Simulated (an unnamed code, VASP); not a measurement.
SnS2: VASP beside the unnamed code

File INCAR:

```
SYSTEM = SnS2
PREC     = Accurate       ! precision mode
ENCUT    = 400            ! plane-wave cutoff, eV
EDIFF    = 1E-6           ! SCF threshold, eV
ISMEAR   = 0              ! smearing method
SIGMA    = 0.04           ! smearing width, eV
LREAL    = .False.        ! projectors in reciprocal space
LASPH    = .True.         ! aspherical terms in the spheres
NELM     = 120            ! most SCF steps
ALGO     = Normal         ! electronic algorithm
ISIF     = 2              ! what is computed and relaxed
LWAVE    = .False.        ! write WAVECAR
LCHARG   = .True.         ! write CHGCAR
LDIPOL   = .True.       
IDIPOL   = 3            
DIPOL    = 0.5 0.5 0.422
GGA      = PS             ! functional
IVDW     = 13             ! dispersion correction
LELF     = .True.         ! ELF
LVHAR    = .True.       
LVACPOTAV= .True.       
NBANDS   = 49             ! bands
GGA_COMPAT= .False.      
NELMDL   = -8
```

KPOINTS

```
regular mesh
0
Gamma
  6 6 1
  0 0 0
```

The input POSCAR:

```
SnS2
1.0
    0.0000000000      6.3900210573      0.0000000000
   -5.5339205663     -3.1950105286      0.0000000000
    0.0000000000      0.0000000000     21.1600000000
S Sn
6 3
Direct
    0.6666670000      0.6666670000      0.3531489442
    0.3332562275      1.0007743588      0.3531495288
    0.9991461751      0.3332541502      0.3531488205
    0.3326509070      0.3339970086      0.4908379115
    1.0004937961      0.6672676190      0.4908368317
    0.6659270104      0.9994249154      0.4908374532
    0.3330247374      0.6668959361      0.4215644399
   -0.0003096975      0.0002319122      0.4218244241
    0.6663565216      0.3335632435      0.4219849630
```

Input for the unnamed code:

```yaml
crystal:
  lattice:
    - [0.0, 6.3900210573, 0.0]
    - [-5.5339205663, -3.1950105286, 0.0]
    - [0.0, 0.0, 21.16]
  atoms:
    - { symbol: S, position: [0.666667, 0.666667, 0.3531489442] }
    - { symbol: S, position: [0.3332562275, 1.0007743588, 0.3531495288] }
    - { symbol: S, position: [0.9991461751, 0.3332541502, 0.3531488205] }
    - { symbol: Sn, position: [0.3330247374, 0.6668959361, 0.4215644399] }
    - { symbol: Sn, position: [-0.0003096975, 0.0002319122, 0.4218244241] }
    - { symbol: Sn, position: [0.6663565216, 0.3335632435, 0.421984963] }
    - { symbol: S, position: [0.332650907, 0.3339970086, 0.4908379115] }
    - { symbol: S, position: [1.0004937961, 0.667267619, 0.4908368317] }
    - { symbol: S, position: [0.6659270104, 0.9994249154, 0.4908374532] }
basis:
  ecutwfc: 420
kpoints:
  mp_grid: { grid: [6, 6, 1] }
hamiltonian:
  xc: pbesol
  dispersion: d4
  pseudopotentials: { kind: paw, paw: { folder: soft_1 } }
scf:
  occupations: { method: gaussian, width: 0.04 }
  n_extra_bands: 9
  max_iter: 160
output:
  forces: true
  eigenvalues: true
  write_density: true
  write_potential: true
  elf: true
  volumetric_format: npy
efield:
  axis: 3
  dipole_correction: true
```

Alike in both runs: task single point; functional PBEsol; dispersion D4; k mesh 6 × 6 × 1; occupations gaussian, width 0.04 eV; no spin polarisation.

```csv
,VASP,unnamed code
version,VASP 6.6.1,unnamed code
potentials or method,"VASP PAW PBE potentials, release 64 (S, Sn_d), cutoff 400 eV","scalar-relativistic, plane waves, PAW"
valence electrons in the cell,78,78
```

|  | VASP | unnamed code | unnamed code less VASP |
| --- | --- | --- | --- |
| gap on the k mesh at the Fermi level (eV) | 1.57 | 1.57 | -0.002 |
| least direct gap on the mesh (eV) | 1.80 | 1.80 | -0.002 |
| rms of the force components (eV/Å) | 0.033 | 0.033 | +0.0001 |

VASP's potentials were made for PBE, not for PBEsol, and the unnamed code warns of the same on its side. The unnamed code's warnings: structure snapped to symmetry.

How long it took:

- unnamed code: 4.4 s of wall time on 4 threads of an AMD EPYC 9R45 (Zen 5), started by `dft run input.yaml --threads 4 --pin off --max-ram 12288MiB --backend cpu --events-out ev --progress --plain --runs-dir out`.

Each time is that of a single run on a host shared with other jobs, which can slow it. A run may also have computed things that aren't shown. The unnamed code was a development build. These times show the scale of the cost.
